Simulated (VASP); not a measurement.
Crystal: TlGa.

```
Tl Ga
1.0
     3.65214    0.00000    0.00000
    -1.82607    3.16285    0.00000
     0.00000    0.00000    5.86829
Tl Ga
1 1
Direct
  0.33333 0.66667 0.50000
  0.00000 0.00000 0.00000
```

The cell was generated, and may not be a known phase.

| Property | Result |
| --- | --- |
| Program | VASP 6.6.1 |
| Task | relaxation of cell and atoms |
| Functional | PBE |
| Potentials or basis | VASP PAW PBE potentials, release 64 (Tl_d, Ga_d) |
| Cutoff | 600 eV |
| k mesh | 6 × 6 × 4 |
| Occupations | gaussian, width 0.1 eV |
| Spin | no spin polarisation |

At the start: pressure -4.7 GPa; volume 33.89 Å³/atom.

Problem. Where does the relaxation end?

Solution. Over 8 steps the energy falls by 160.6 meV/atom and the volume is 25.78 Å³/atom (-24.0 %); space group P-6m2 (No. 187, to 0.1 Å) before and after.

The path:
```tsv
step	energy change (eV)	largest force (eV/Å)	pressure (GPa)	volume (Å³)
1	0.0000	0.0000	-4.66	67.79
2	-0.2379	0.0000	-3.18	58.56
3	-0.3179	0.0000	-0.59	52.42
4	-0.3197	0.0000	0.20	51.21
5	-0.3198	0.0000	-0.02	51.51
6	-0.3206	0.0000	0.01	51.53
7	-0.3207	0.0000	-0.02	51.58
8	-0.3212	0.0000	0.00	51.55
```

Final structure:
```yaml
crystal:
  lattice:
    - [3.29756, 0.00000, 0.00000]
    - [-1.64878, 2.85577, 0.00000]
    - [0.00000, 0.00000, 5.47412]
  atoms:
    - { symbol: Tl, position: [0.33333, 0.66667, 0.50000] }
    - { symbol: Ga, position: [0.00000, 0.00000, 0.00000] }
```

Caveat: the volume moved by over 15 % at a fixed basis, so the end points are rough.

Timing: the PBE cell relaxation behind this (2 atoms in its input) took 5.2 min on one MPI rank of Intel Xeon 8259CL. Command: `mpirun -np 1 vasp_std > vasp.out`. The host was shared, so the time is rough.
